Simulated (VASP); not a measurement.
Wanted: the native input for a VASP 6.6.1 run.

- Task: single point
- Functional: PBE
- Dispersion: D3(BJ)
- Potentials or basis: VASP PAW PBE potentials, release 64 (K_sv, I)
- Cutoff: 500 eV
- k mesh: 6 × 6 × 6
- Occupations: gaussian, width 0.02 eV
- Spin: no spin polarisation
- Dipole correction: no
- Further INCAR settings: ALGO = Normal; EDIFF = 1e-06; NBANDS = 15

The structure of KI lies in POSCAR:

```
KI
1.0
    0.0000000000      3.5008777495      3.5008777495
    3.5008777495      0.0000000000      3.5008777495
    3.5008777495      3.5008777495      0.0000000000
K I
1 1
Direct
    0.0000000000      0.0000000000      0.0000000000
    0.5000000000      0.5000000000      0.5000000000
```

These files were run (other wordings do the same):

INCAR

```
PREC = Accurate
ENCUT = 500
EDIFF = 1E-6
ISMEAR = 0
SIGMA = 0.02
LREAL = False
LASPH = True
NELM = 120
ALGO = Normal
ISIF = 2
LWAVE = False
LCHARG = False
GGA = PE
IVDW = 12
NBANDS = 15
GGA_COMPAT = False
```

KPOINTS

```
Automatic mesh
0
Gamma
  6 6 6
```

Potentials or basis: VASP PAW PBE potentials, release 64 (K_sv, I).

Run with:

```bash
$ cat potpaw_PBE.64/K_sv/POTCAR potpaw_PBE.64/I/POTCAR > POTCAR
$ mpirun -np 1 vasp_std > vasp.out
```

Results of the run:

| Property | Result |
| --- | --- |
| Pressure | 0.1 GPa |
| Band gap on the k mesh | 4.03 eV |
| Dispersion energy per atom | -0.234 eV |

Caveat: spin-orbit coupling is left out, which moves the levels of the heavy elements.

It took 12 s on 1 thread of Intel Xeon 8481C (shared host), peak memory 0.21 GiB.
